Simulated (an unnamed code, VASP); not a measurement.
## BN in VASP and in the unnamed code

Contents of INCAR:

```
  PREC = Accurate
  ENCUT = 520
  EDIFF = 1E-6
  ISMEAR = 0
  SIGMA = 0.05
  LREAL = F
  LASPH = T
  NELM = 60
  ALGO = Normal
  ISIF = 2
  LWAVE = F
  LCHARG = F
  GGA = PE
  NBANDS = 36
```

The input KPOINTS:

```
Automatic mesh
0
Gamma
  10 10 2
```

POSCAR

```
BN
1.0
   -2.5539396017      0.0000000000      0.0000000000
    1.2769698009     -2.2117765748      0.0000000000
   -1.0215758407      0.0000000000     12.6805650000
B N
6 6
Direct
    0.2417168000      0.6666666667      0.2290413333
    0.1083834667      0.6666666667      0.5623746667
   -0.0249498667      0.6666666667      0.8957080000
    0.6417168000      0.3333333333      0.0623746667
    0.5083834667      0.3333333333      0.3957080000
    0.3750501333      0.3333333333      0.7290413333
    0.2916432000      0.6666666667      0.1042253333
    0.1583098667      0.6666666667      0.4375586667
    0.0249765333      0.6666666667      0.7708920000
    0.2916432000      0.3333333333      0.9375586667
    0.5583098667      0.3333333333      0.2708920000
    0.4249765333      0.3333333333      0.6042253333
```

Input for the unnamed code:

```yaml
crystal:
  lattice:
    - [-2.5539396017, 0.0, 0.0]
    - [1.2769698009, -2.2117765748, 0.0]
    - [-1.0215758407, 0.0, 12.680565]
  atoms:
    - { symbol: B, position: [0.2417168, 0.6666666667, 0.2290413333] }
    - { symbol: B, position: [0.1083834667, 0.6666666667, 0.5623746667] }
    - { symbol: B, position: [-0.0249498667, 0.6666666667, 0.895708] }
    - { symbol: B, position: [0.6417168, 0.3333333333, 0.0623746667] }
    - { symbol: B, position: [0.5083834667, 0.3333333333, 0.395708] }
    - { symbol: B, position: [0.3750501333, 0.3333333333, 0.7290413333] }
    - { symbol: "N", position: [0.2916432, 0.6666666667, 0.1042253333] }
    - { symbol: "N", position: [0.1583098667, 0.6666666667, 0.4375586667] }
    - { symbol: "N", position: [0.0249765333, 0.6666666667, 0.770892] }
    - { symbol: "N", position: [0.2916432, 0.3333333333, 0.9375586667] }
    - { symbol: "N", position: [0.5583098667, 0.3333333333, 0.270892] }
    - { symbol: "N", position: [0.4249765333, 0.3333333333, 0.6042253333] }
basis:
  ecutwfc: 420
kpoints:
  mp_grid: { grid: [10, 10, 2] }
hamiltonian:
  xc: pbe
scf:
  occupations: { method: gaussian, width: 0.05 }
output:
  forces: true
  stress: true
  eigenvalues: true
```

Alike in both runs: task single point; functional PBE; k mesh 10 × 10 × 2; occupations gaussian, width 0.05 eV; no spin polarisation.

```csv
,VASP,unnamed code
version,VASP 6.6.1,unnamed code
potentials or method,"VASP PAW PBE potentials, release 64 (B, N)","scalar-relativistic, plane waves, PAW"
plane-wave cutoff (eV),520,420
valence electrons in the cell,48,48
```

```csv
,VASP,unnamed code,unnamed code less VASP
gap on the k mesh at the Fermi level (eV),2.88,2.89,+0.005
least direct gap on the mesh (eV),3.99,4.00,+0.008
pressure (GPa),1.1,0.8,-0.22
"traceless stress, the component that is largest in VASP (GPa)",11.61,11.60,-0.007
rms of the force components (eV/Å),0.727,0.728,+0.0011
```

Atom by atom the forces differ by 0.003 eV/Å (rms over components).

Time and hardware:

|  | VASP | unnamed code |
| --- | --- | --- |
| wall time | not given | 11 s |
| run on | 1 core | 2 threads |
| processor | Intel Xeon Platinum 8259CL (Skylake/Cascade Lake) | Arm Neoverse V2 |
| launch command | `mpirun -np 1 vasp_std > vasp.out` | `dft run input.yaml --threads 2 --pin off --max-ram 5120MiB --backend cpu --events-out ev --progress --plain --runs-dir out` |

Each run was timed once on a shared host, so it is rough. A time includes anything else that the run computed. The unnamed code was a development build.
